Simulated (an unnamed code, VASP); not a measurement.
**MoS2: VASP beside the unnamed code**

Contents of INCAR:

```
SYSTEM = MoS2
PREC     = Accurate       ! precision mode
ENCUT    = 520            ! plane-wave cutoff, eV
EDIFF    = 1E-6           ! SCF threshold, eV
ISMEAR   = 0              ! smearing method
SIGMA    = 0.15           ! smearing width, eV
LREAL    = .FALSE.        ! projectors in reciprocal space
LASPH    = .TRUE.         ! aspherical terms in the spheres
NELM     = 100            ! most SCF steps
ALGO     = Normal         ! electronic algorithm
ISIF     = 2              ! what is computed and relaxed
LWAVE    = .FALSE.        ! write WAVECAR
LCHARG   = .TRUE.         ! write CHGCAR
GGA      = CA             ! functional
LELF     = .TRUE.         ! ELF
LVHAR    = .TRUE.       
NBANDS   = 20             ! bands
```

File KPOINTS:

```
Automatic mesh
0
G
  12 12 2
  0 0 0
```

The input POSCAR:

```
MoS2
1.0
    3.1841300000      0.0000000000      0.0000000000
   -1.5920600000      2.7575300000      0.0000000000
    0.0000000000      0.0000000000     17.3346000000
Mo S
1 2
Direct
    0.0000000000      0.0000000000      0.0000000000
    0.3333333333      0.6666666667      0.0894900000
    0.3333333333      0.6666666667      0.9105100000
```

Input for the unnamed code:

```yaml
crystal:
  lattice:
    - [3.18413, 0.0, 0.0]
    - [-1.59206, 2.75753, 0.0]
    - [0.0, 0.0, 17.3346]
  atoms:
    - { symbol: Mo, position: [0.0, 0.0, 0.0] }
    - { symbol: S, position: [0.3333333333333333, 0.6666666666666666, 0.08949] }
    - { symbol: S, position: [0.3333333333333333, 0.6666666666666666, 0.91051] }
basis:
  ecutwfc: 476.19925930478996
kpoints:
  mp_grid:
    grid: [12, 12, 2]
    shift: [0.0, 0.0, 0.0]
hamiltonian:
  xc: lda
scf:
  occupations:
    method: gaussian
    width: 0.15
output:
  forces: true
```

Alike in both runs: task single point; functional LDA; k mesh 12 × 12 × 2; occupations gaussian, width 0.15 eV; no spin polarisation.

```csv
,VASP,unnamed code
version,VASP 6.6.1,unnamed code
potentials or method,"VASP PAW LDA potentials, release 64 (Mo_sv, S), cutoff 520 eV","plane waves, PAW"
valence electrons in the cell,26,26
```

VASP gave:

| Quantity | Value |
| --- | --- |
| rms of the force components (eV/Å) | 0.177 |

**Question.** Which values does the unnamed code return?

**Answer.** rms of the force components (eV/Å): 0.185.

LDA's correlation is that of Perdew and Zunger in VASP and of Perdew and Wang (1992) in the unnamed code. Atom by atom the forces differ by 0.008 eV/Å (rms over components).
